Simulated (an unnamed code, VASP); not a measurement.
**AlIn3: VASP beside the unnamed code**

```
CELL_PARAMETERS angstrom
0.00000 6.31325 6.31325
6.31325 0.00000 6.31325
6.31325 6.31325 0.00000
ATOMIC_POSITIONS crystal
Al 0.50000 0.50000 0.50000
Al 0.75000 0.75000 0.75000
In 0.00000 0.00000 0.00000
In 0.25000 0.25000 0.25000
In 0.12500 0.12500 0.12500
In 0.12500 0.12500 0.62500
In 0.12500 0.62500 0.12500
In 0.62500 0.12500 0.12500
```

Alike in both runs: task relaxation of cell and atoms; functional PBE; k mesh 6 × 6 × 6; occupations gaussian, width 0.1 eV; no spin polarisation.

|  | VASP | unnamed code |
| --- | --- | --- |
| version | VASP 6.6.1 | unnamed code |
| potentials or method | VASP PAW PBE potentials, release 64 (Al, In_d) | scalar-relativistic, plane waves, PAW |
| plane-wave cutoff (eV) | 500 | 420 |
| valence electrons in the cell | 84 | 84 |

```tsv
	VASP	unnamed code	unnamed code less VASP
gap on the k mesh at the Fermi level, each at its own relaxed structure (eV)	none	none	-
relaxed volume (Å³/atom)	62.91	62.91	0.000
relaxed length of the cell vector where the two differ most in proportion (Å)	8.928	8.928	0.0000
```

A gap of «none» marks a metal or a gap that the smearing closes.

Noted on VASP's run: the relaxation stopped at its first step, so nothing moved.

Time and hardware:

- unnamed code: 46 s of wall time on 1 thread of an Intel Xeon 6975P-C (Granite Rapids), started by `dft run input.yaml --threads 1 --pin off --max-ram 2560MiB --backend cpu --events-out ev --progress --plain --runs-dir out`.

Each time is that of a single run on a shared host, so it is rough. The unnamed code's time covers its whole relaxation, of 2 steps. The unnamed code was a development build. These times show the scale of the cost.
